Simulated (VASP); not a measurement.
**ZrTi2B3: single point with PBE**

Crystal: ZrTi2B3.

```
Zr Ti B
1.0
     3.07294    0.00000    0.00000
    -1.53647    2.66125    0.00000
     0.00000    0.00000    9.73663
Zr Ti B
1 2 3
Cartesian
  0.0000 0.0000 4.8683
  0.0000 0.0000 7.6955
  0.0000 0.0000 2.0411
  0.0000 1.7742 0.0000
  1.5365 0.8871 0.0000
  0.0000 0.0000 0.0000
```

The cell was generated, and may not be a known phase.

| Quantity | Value |
| --- | --- |
| Program | VASP 6.6.1 |
| Task | single point |
| Functional | PBE |
| Potentials or basis | VASP PAW PBE potentials, release 64 (Zr_sv, Ti_sv, B) |
| Cutoff | 500 eV |
| k mesh | 5 × 5 × 3 |
| Occupations | gaussian, width 0.2 eV |
| Spin | no spin polarisation |
| Dipole correction | no |
| Further INCAR settings | ALGO = Normal; EDIFF = 1e-06; NBANDS = 32 |

```json
{
 "Pressure": "0.2 GPa",
 "Largest force": "0.019 eV/Å",
 "Band gap on the k mesh": "zero (an odd number of electrons rules out a gap without spin polarisation)"
}
```

Forces on the atoms (eV/Å):
```
Zr   0.000  0.000  0.000
Ti   0.000  0.000 -0.019
Ti   0.000  0.000  0.019
B    0.000  0.000  0.000
B    0.000  0.000  0.000
B    0.000  0.000  0.000
```

Levels at points of the mesh, in eV from the Fermi level:
| k point | band 19 | band 20 | band 21 | band 22 | band 23 | band 24 | band 25 | band 26 |
| --- | --- | --- | --- | --- | --- | --- | --- | --- |
| (0.00, 0.00, 0.00) | -3.57 | -2.58 | -2.45 | -1.44 | -0.56 | 0.83 | 0.83 | 1.06 |

Run time: 27 s on 1 thread of Intel Xeon 8481C, on a shared host, peak memory 0.2 GiB.

Caveat: the k points lie up to 0.47 Å⁻¹ apart, too coarse for converged energies and pressures of a metal; an odd number of electrons without spin polarisation forces a metal; a magnetic or distorted state may lie lower.
